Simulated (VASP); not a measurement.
# HfSi (F-43m) in VASP: vibrations by perturbation theory with LDA

Aim: the vibrations by perturbation theory of HfSi with LDA.

Program: VASP 6.6.1. These are calculated values, not measurements. Logs are shortened: lines on timing, memory, paths and dates and some standing lists are left out, and cuts for length are marked.

### 1 The cell of the first run

The structure is cubic, space group F-43m (No. 216). The conventional cell has a = 5.926 Å, b = 5.926 Å, c = 5.926 Å, α = 90.00°, β = 90.00°, γ = 90.00°. Hf (site symmetry -43m) has 4 Si at 2.57 Å within 3.4 Å. Si (site symmetry -43m) has 4 Hf at 2.57 Å within 3.4 Å.

### 2 Vibrations by perturbation theory, LDA

The input, INCAR:

```
PREC = Accurate ; ENCUT = 500
EDIFF = 1E-8 ; ISMEAR = -1
SIGMA = 0.15 ; LREAL = F
LASPH = T ; NELM = 120
ALGO = Normal ; ISIF = 2
LWAVE = F ; LCHARG = T
IBRION = 8 ; NSW = 1
GGA_COMPAT = F
```

The input, KPOINTS:

```
regular mesh
0
Gamma
  10 10 10
```

The input, POSCAR:

```
HfSi
1.0
    0.0000000000      2.9628000000      2.9628000000
    2.9628000000      0.0000000000      2.9628000000
    2.9628000000      2.9628000000      0.0000000000
Hf Si
1 1
Direct
    0.0000000000      0.0000000000      0.0000000000
    0.2500000000      0.2500000000      0.2500000000
```

Potentials or basis: VASP PAW LDA potentials, release 64 (Hf_pv, Si).

Run with:

```bash
$ cat potpaw_LDA.64/Hf_pv/POTCAR potpaw_LDA.64/Si/POTCAR > POTCAR
$ mpirun -np 1 vasp_std > vasp.out
```

OUTCAR:

```text
PREC = Accurate
   ENCUT = 500
   EDIFF = 1E-8
   ISMEAR = -1
   LREAL = F
   LASPH = T
   NELM = 120
   ISIF = 2
   IBRION = 8
   NSW = 1

 ion  position               nearest neighbor table
   1  0.000  0.000  0.000-   2 2.57   2 2.57   2 2.57   2 2.57
   2  0.250  0.250  0.250-   1 2.57   1 2.57   1 2.57   1 2.57

  LATTYP: Found a face centered cubic cell.
 ALAT       =     5.9256000000

  Lattice vectors:

 A1 = (   0.0000000000,   2.9628000000,   2.9628000000)
 A2 = (   2.9628000000,   0.0000000000,   2.9628000000)
 A3 = (   2.9628000000,   2.9628000000,   0.0000000000)

Analysis of symmetry for initial positions (statically):
=====================================================================
 Subroutine PRICEL returns:
 Original cell was already a primitive cell.

 Routine SETGRP: Setting up the symmetry group for a
 face centered cubic supercell.

 Subroutine GETGRP returns: Found 24 space group operations
 (whereof 24 operations were pure point group operations)
 out of a pool of 48 trial point group operations.

The static configuration has the point symmetry T_d .

Analysis of symmetry for dynamics (positions and initial velocities):
=====================================================================
 Subroutine PRICEL returns:
 Original cell was already a primitive cell.

 Routine SETGRP: Setting up the symmetry group for a
 face centered cubic supercell.

 Subroutine GETGRP returns: Found 24 space group operations
 (whereof 24 operations were pure point group operations)
 out of a pool of 48 trial point group operations.

The dynamic configuration has the point symmetry T_d .

 Subroutine INISYM returns: Found 24 space group operations
 (whereof 24 operations are pure point group operations),
 and found     1 'primitive' translations

----------------------------------------------------------------------------------------

                                     Primitive cell

  volume of cell :      52.0160

  direct lattice vectors                    reciprocal lattice vectors
     0.000000000  2.962800000  2.962800000    -0.168759282  0.168759282  0.168759282
     2.962800000  0.000000000  2.962800000     0.168759282 -0.168759282  0.168759282
     2.962800000  2.962800000  0.000000000     0.168759282  0.168759282 -0.168759282

  length of vectors
     4.190031943  4.190031943  4.190031943     0.292299650  0.292299650  0.292299650

  position of ions in fractional coordinates (direct lattice)
     0.000000000  0.000000000  0.000000000
     0.250000000  0.250000000  0.250000000

  ion indices of the primitive-cell ions
   primitive index   ion index
                 1           1
                 2           2

----------------------------------------------------------------------------------------

 KPOINTS: regular mesh

Automatic generation of k-mesh.
 Grid dimensions read from file:
 generate k-points for:   10   10   10

 Generating k-lattice:

  Cartesian coordinates                     Fractional coordinates (reciprocal lattice)
    -0.016875928  0.016875928  0.016875928     0.100000000  0.000000000  0.000000000
     0.016875928 -0.016875928  0.016875928     0.000000000  0.100000000  0.000000000
     0.016875928  0.016875928 -0.016875928     0.000000000  0.000000000  0.100000000

  Length of vectors
     0.029229965  0.029229965  0.029229965

  Shift w.r.t. Gamma in fractional coordinates (k-lattice)
     0.000000000  0.000000000  0.000000000

 Subroutine IBZKPT returns following result:
 ===========================================

 Found     47 irreducible k-points:

[... 78 lines left out ...]
  volume of cell :       52.02
 maximum number of plane-waves:      1363
   NGX = 15   NGY = 15   NGZ = 15

--------------------------------------- Ionic step        1  -------------------------------------------

 number of electron      13.9999999 magnetization

 Free energy of the ion-electron system (eV)
  ---------------------------------------------------
  ext. energy  EPLUGINS =         0.00000000
  ---------------------------------------------------
  free energy    TOTEN  =       -15.45321856 eV

  energy without entropy =      -15.36336403  energy(sigma->0) =      -15.40829130

 E-fermi :   3.0205     XC(G=0):  -9.6052

 val. band max:        2.9592456437   @ k =   0.4000   0.4000   0.0000
 cond. band min:       3.0430039139   @ k =   0.5000   0.5000   0.0000
 fundamental gap:      0.0837582702
 Fermi energy:         3.0204819274

 k-point     1 :       0.0000    0.0000    0.0000
  band No.  band energies     occupation
      1     -27.5892      2.00000
      2     -27.5892      2.00000
      3     -27.5892      2.00000
      4      -5.3792      2.00000
      5       1.6311      1.99981
      6       1.6311      1.99981
      7       1.6311      1.99981
      8       4.6325      0.00004
      9       4.6325      0.00004
     10       7.2592      0.00000
     11      10.0205      0.00000
[... 309 lines left out ...]
 k-point    24 :       0.4000    0.3000    0.0000
  band No.  band energies     occupation
      1     -27.6274      2.00000
      2     -27.6047      2.00000
      3     -27.6032      2.00000
      4      -3.7456      2.00000
      5       0.0758      2.00000
      6       2.2953      1.98422
      7       2.5353      1.92424
      8       3.3444      0.20688
      9       5.4853      0.00000
     10       5.5296      0.00000
     11       7.0388      0.00000

 [... further k-points ...]

------------------------ aborting loop because EDIFF is reached ----------------------------------------

  FORCE on cell =-STRESS in cart. coord.  units (eV):
  Direction    XX          YY          ZZ          XY          YZ          ZX
  --------------------------------------------------------------------------------------
  -------------------------------------------------------------------------------------
  Total        0.0239046      0.0239046      0.0239046      0.0000000     -0.0000000      0.0000000
  in kB        0.7362996      0.7362996      0.7362996      0.0000000     -0.0000000      0.0000000
  external PRESSURE =       0.7362996 kB  Pullay stress =       0.0000000 kB

 VOLUME and BASIS-vectors are now :
 -----------------------------------------------------------------------------
  energy-cutoff  :      500.00
  volume of cell :       52.02
      direct lattice vectors                 reciprocal lattice vectors
     0.000000000  2.962800000  2.962800000    -0.168759282  0.168759282  0.168759282
     2.962800000  0.000000000  2.962800000     0.168759282 -0.168759282  0.168759282
     2.962800000  2.962800000  0.000000000     0.168759282  0.168759282 -0.168759282

 POSITION                                       TOTAL-FORCE (eV/Angst)
 -----------------------------------------------------------------------------------
      0.00000      0.00000      0.00000         0.000000      0.000000      0.000000
      1.48140      1.48140      1.48140        -0.000000     -0.000000     -0.000000
 -----------------------------------------------------------------------------------
    total drift:                                0.000000      0.000000      0.000000

  FREE ENERGIE OF THE ION-ELECTRON SYSTEM (eV)
  ---------------------------------------------------
  free  energy   TOTEN  =       -15.4532185594 eV

  energy  without entropy=      -15.3633640326  energy(sigma->0) =      -15.40829130

[... ionic steps 2 to 3 ...]

--------------------------------------- Ionic step        4  -------------------------------------------

------------------------ aborting loop because EDIFF is reached ----------------------------------------

[... ionic steps 5 to 6 ...]

--------------------------------------- Ionic step        7  -------------------------------------------

 Free energy of the ion-electron system (eV)
  ---------------------------------------------------
  ---------------------------------------------------
  free energy    TOTEN  =        -0.02139599 eV

  energy without entropy =       -0.02139597

------------------------ aborting loop because EDIFF is reached ----------------------------------------

 INTERNAL STRAIN TENSOR  FOR ION    2  DIRECTION 1   (eV/Angst):
 -----------------------------------------------------------------------------
    -0.00662  0.00000  0.00000
     0.00000  0.00836-14.06907
     0.00000-14.06907  0.00836

 INTERNAL STRAIN TENSOR FOR ION    2 for displacements in x,y,z  (eV/Angst):
          X           Y           Z          XY          YZ          ZX
  --------------------------------------------------------------------------------
  x     0.00000     0.00000     0.00000     0.00000   -14.06907     0.00000
  y    -0.00000     0.00000     0.00000     0.00000     0.00000   -14.06907
  z     0.00000     0.00000     0.00000   -14.06907     0.00000     0.00000

 SECOND DERIVATIVES (NOT SYMMETRIZED)
 ------------------------------------
               1X          1Y          1Z          2X          2Y          2Z
  1X    -8.905258    0.000000    0.000000    8.905258    0.000000    0.000000
  1Y     0.000000   -8.905258    0.000000    0.000000    8.905258    0.000000
  1Z     0.000000    0.000000   -8.905258    0.000000    0.000000    8.905258
  2X     8.910875    0.000000    0.000000   -8.910875    0.000000    0.000000
  2Y     0.000000    8.910875    0.000000    0.000000   -8.910875    0.000000
  2Z     0.000000    0.000000    8.910875    0.000000    0.000000   -8.910875

 Eigenvectors and eigenvalues of the dynamical matrix
 ----------------------------------------------------

   1 f  =    9.472988 THz    59.520541 2PiTHz  315.984880 cm-1    39.177114 meV
             X         Y         Z           dx          dy          dz
      0.000000  0.000000  0.000000     0.000000    0.368621    0.000000
      1.481400  1.481400  1.481400     0.000000   -0.929580    0.000000
[... 21 lines left out ...]
   6 f/i=    0.001023 THz     0.006430 2PiTHz    0.034136 cm-1     0.004232 meV
             X         Y         Z           dx          dy          dz
      0.000000  0.000000  0.000000     0.000000    0.000000    0.929580
      1.481400  1.481400  1.481400     0.000000    0.000000    0.368621

--------------------------------------------------------------------------------------------------------

 ELASTIC MODULI CONTR FROM IONIC RELAXATION (kBar)
 Direction    XX          YY          ZZ          XY          YZ          ZX
 --------------------------------------------------------------------------------
 XX          -0.0000     -0.0000      0.0000      0.0000     -0.0000     -0.0000
 YY          -0.0000     -0.0000      0.0000     -0.0000      0.0000     -0.0000
 ZZ           0.0000      0.0000     -0.0000     -0.0000      0.0000      0.0000
 XY           0.0000     -0.0000     -0.0000   -645.1872      0.0000      0.0000
 YZ          -0.0000      0.0000      0.0000      0.0000   -645.1872      0.0000
 ZX          -0.0000     -0.0000      0.0000      0.0000      0.0000   -645.1872
 --------------------------------------------------------------------------------
```

It took 91 s on 1 thread of Intel Xeon 8481C, shared host; peak memory 0.35 GiB.

Results:

```yaml
Highest_phonon_frequency_at_Γ: 316 cm⁻¹
```

Phonon frequencies in cm⁻¹ (negative: imaginary):
```
              q point        frequencies
(0.000, 0.000, 0.000)  0 0 0 316 316 316
```

Caveat: spin-orbit coupling is left out, which moves the levels of the heavy elements.
